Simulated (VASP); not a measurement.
Mn: single point with PBEsol

The system is Mn.

```
Mn
1.0
     2.45095    0.00000    0.00000
    -1.22547    2.12258    0.00000
     0.00000    0.00000    3.97464
Mn
2
Cartesian
  0.0000 1.4151 0.9937
  1.2255 0.7075 2.9810
```

This isn't the form of Mn at room conditions, which is a 58-atom cubic cell.

| Property | Result |
| --- | --- |
| Program | VASP 6.6.1 |
| Task | single point |
| Functional | PBEsol |
| Potentials or basis | VASP PAW PBE potentials, release 64 (Mn_sv) |
| Cutoff | 680 eV |
| k mesh | 12 × 12 × 6 |
| Occupations | gaussian, width 0.1 eV |
| Spin | no spin polarisation |

```
Pressure               : -1.9 GPa
Band gap on the k mesh : zero (bands 15 and 16 overlap by 2.14 eV)
```

Stress tensor (GPa, compression positive):
```
-2.04  0.00  0.00
 0.00 -2.04  0.00
 0.00  0.00 -1.69
```

Levels at points of the mesh, in eV from the Fermi level:
| k point | band 11 | band 12 | band 13 | band 14 | band 15 | band 16 | band 17 | band 18 | band 19 | band 20 |
| --- | --- | --- | --- | --- | --- | --- | --- | --- | --- | --- |
| (0.00, 0.00, 0.00) | -1.03 | -1.00 | -1.00 | -0.50 | -0.50 | 0.07 | 0.07 | 0.72 | 1.72 | 1.72 |
| (0.50, 0.00, 0.00) | -3.90 | -1.39 | -1.21 | -0.99 | -0.44 | 1.96 | 2.10 | 2.19 | 3.79 | 5.95 |
| (0.00, 0.00, 0.50) | -1.63 | -1.63 | -1.08 | -1.08 | -1.08 | -1.08 | 1.28 | 1.28 | 1.28 | 1.28 |
| (0.50, 0.00, 0.50) | -2.80 | -2.80 | 0.21 | 0.21 | 0.90 | 0.90 | 2.10 | 2.10 | 3.32 | 3.32 |

Wall time 24 s on 1 thread of Intel(R) Xeon(R) Platinum 8488C (Sapphire Rapids), with other jobs on the host, peak memory 0.17 GiB.

Caveat: the PAW data sets were made with another functional, which shifts forces and pressure a little; the run has no spin polarisation. Spin polarisation is off, so any magnetic state and its effect on volume and gap are missing.
